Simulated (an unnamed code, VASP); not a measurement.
CdHgS2 in VASP and in the unnamed code

File POSCAR:

```
CdHgS2
1.0
    4.0955069716      0.0000000000      0.0000000000
    0.0000000000      4.0955069716      0.0000000000
    0.0000000000      0.0000000000      5.7641759385
Cd S Hg
1 2 1
Direct
    0.0000000000      0.0000000000      0.0000000000
    0.0000000000      0.5000000000      0.2465594813
    0.5000000000      0.0000000000      0.7534405187
    0.5000000000      0.5000000000      0.5000000000
```

File INCAR.step1:

```
SYSTEM = CdHgS2
ALGO     = Normal         ! electronic algorithm
EDIFF    = 1E-5           ! SCF threshold, eV
ENCUT    = 700            ! plane-wave cutoff, eV
GGA      = PE             ! functional
GGA_COMPAT= .FALSE.      
ISMEAR   = 0              ! smearing method
LASPH    = .TRUE.         ! aspherical terms in the spheres
LCHARG   = .FALSE.        ! write CHGCAR
LREAL    = .FALSE.        ! projectors in reciprocal space
LWAVE    = .TRUE.         ! write WAVECAR
NBANDS   = 34             ! bands
NELM     = 120            ! most SCF steps
PREC     = Accurate       ! precision mode
SIGMA    = 0.01           ! smearing width, eV
```

Contents of INCAR.step2:

```
SYSTEM = CdHgS2
ALGO     = Normal         ! electronic algorithm
EDIFF    = 1E-6           ! SCF threshold, eV
ENCUT    = 700            ! plane-wave cutoff, eV
GGA_COMPAT= .FALSE.      
ISIF     = 2              ! what is computed and relaxed
ISMEAR   = 0              ! smearing method
ISTART   = 1            
LASPH    = .TRUE.         ! aspherical terms in the spheres
LCHARG   = .FALSE.        ! write CHGCAR
LMIXTAU  = .TRUE.       
LREAL    = .FALSE.        ! projectors in reciprocal space
LWAVE    = .FALSE.        ! write WAVECAR
METAGGA  = R2SCAN         ! meta-GGA
NBANDS   = 34             ! bands
NELM     = 120            ! most SCF steps
PREC     = Accurate       ! precision mode
SIGMA    = 0.01           ! smearing width, eV
```

The input KPOINTS:

```
k-points
0
G
  6 6 4
  0 0 0
```

Input for the unnamed code:

```yaml
crystal:
  lattice:
    - [4.0955069716, 0.0, 0.0]
    - [0.0, 4.0955069716, 0.0]
    - [0.0, 0.0, 5.7641759385]
  atoms:
    - { symbol: Cd, position: [0.0, 0.0, 0.0] }
    - { symbol: S, position: [0.0, 0.5, 0.2465594813] }
    - { symbol: Hg, position: [0.5, 0.5, 0.5] }
    - { symbol: S, position: [0.5, 0.0, 0.7534405187] }
kpoints:
  mp_grid: { grid: [6, 6, 4] }
hamiltonian:
  xc: r2scan
scf:
  occupations: { method: fixed }
  n_extra_bands: 5
output:
  forces: true
  stress: true
  eigenvalues: true
```

Alike in both runs: task single point; functional r2SCAN; k mesh 6 × 6 × 4; no spin polarisation.

```csv
,VASP,unnamed code
version,VASP 6.6.1,unnamed code
potentials or method,"VASP PAW PBE potentials, release 64 (Cd_sv_GW, S, Hg_sv_GW)","plane waves, PAW"
plane-wave cutoff (eV),700,500
occupations,"gaussian, width 0.01 eV",fixed
valence electrons in the cell,52,52
```

The unnamed code gave:

| Item | Value |
| --- | --- |
| gap on the k mesh at the Fermi level (eV) | 0.73 |
| pressure (GPa) | 4.2 |
| rms of the force components (eV/Å) | 0.000 |

**Question.** Estimate VASP's values.

**Answer.** gap on the k mesh at the Fermi level (eV): 0.72; pressure (GPa): 4.0; rms of the force components (eV/Å): 0.004.

VASP's potentials were made for PBE, not for r2SCAN.

Spin-orbit coupling is off throughout.

Time and hardware:

- unnamed code: 11 s of wall time on 2 threads of an Arm Neoverse V1, started by `dft run input.yaml --threads 2 --pin off --max-ram 2764MiB --backend cpu --events-out ev --progress --plain --runs-dir out`.

Each time is that of a single run on a shared host, so it is rough. A run may also have computed things that aren't shown. The unnamed code was a development build.
